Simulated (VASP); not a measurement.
Wanted: the native input for a VASP 6.6.1 run.

| Quantity | Value |
| --- | --- |
| Task | single point |
| Functional | PBE |
| Potentials or basis | VASP PAW PBE potentials, release 64 (Ti_sv, Ta_pv) |
| Cutoff | 500 eV |
| k mesh | 4 × 4 × 4 |
| Occupations | gaussian, width 0.1 eV |
| Spin | collinear spin |
| Starting moments | [1.0, 0.0, 0.0, 0.0] μB |
| Dipole correction | no |
| Further INCAR settings | ALGO = Normal; EDIFF = 1e-06; NBANDS = 34 |

The structure of Ta3Ti lies in POSCAR:

```
Ta3Ti
1.0
   -2.7160283647      2.7160283647      2.7160283647
    2.7160283647     -2.7160283647      2.7160283647
    2.7160283647      2.7160283647     -2.7160283647
Ti Ta
1 3
Direct
    0.0000000000      0.0000000000      0.0000000000
    0.0000000000      0.5000000000      0.5000000000
    0.5000000000      0.0000000000      0.5000000000
    0.5000000000      0.5000000000      0.0000000000
```

The cell was generated, and may not be a known phase.

These files were run (other wordings do the same):

INCAR

```
  PREC = Accurate
  ENCUT = 500
  EDIFF = 1E-6
  ISMEAR = 0
  SIGMA = 0.1
  LREAL = F
  LASPH = T
  NELM = 200
  ALGO = Normal
  ISIF = 2
  LWAVE = F
  LCHARG = F
  ISPIN = 2
  MAGMOM = 1 0 0 0
  LORBIT = 11
  LMAXMIX = 4
  GGA = PE
  NBANDS = 34
  GGA_COMPAT = F
```

KPOINTS

```
regular mesh
0
Gamma
  4 4 4
```

Potentials or basis: VASP PAW PBE potentials, release 64 (Ti_sv, Ta_pv).

Launch:

```bash
$ cat potpaw_PBE.64/Ti_sv/POTCAR potpaw_PBE.64/Ta_pv/POTCAR > POTCAR
$ mpirun -np 1 vasp_std > vasp.out
```

Results of the run:

| Quantity | Value |
| --- | --- |
| Pressure | -0.1 GPa |
| Net moment | 0.00 μB per cell |
| Valence electrons inside the program's atomic spheres | Ti 10.38; Ta 8.96 |

Caveat: the k points lie up to 0.41 Å⁻¹ apart.

Wall time 47 s on 1 thread of Intel(R) Xeon(R) Processor (Emerald Rapids), with other jobs on the host, peak memory 0.25 GiB.
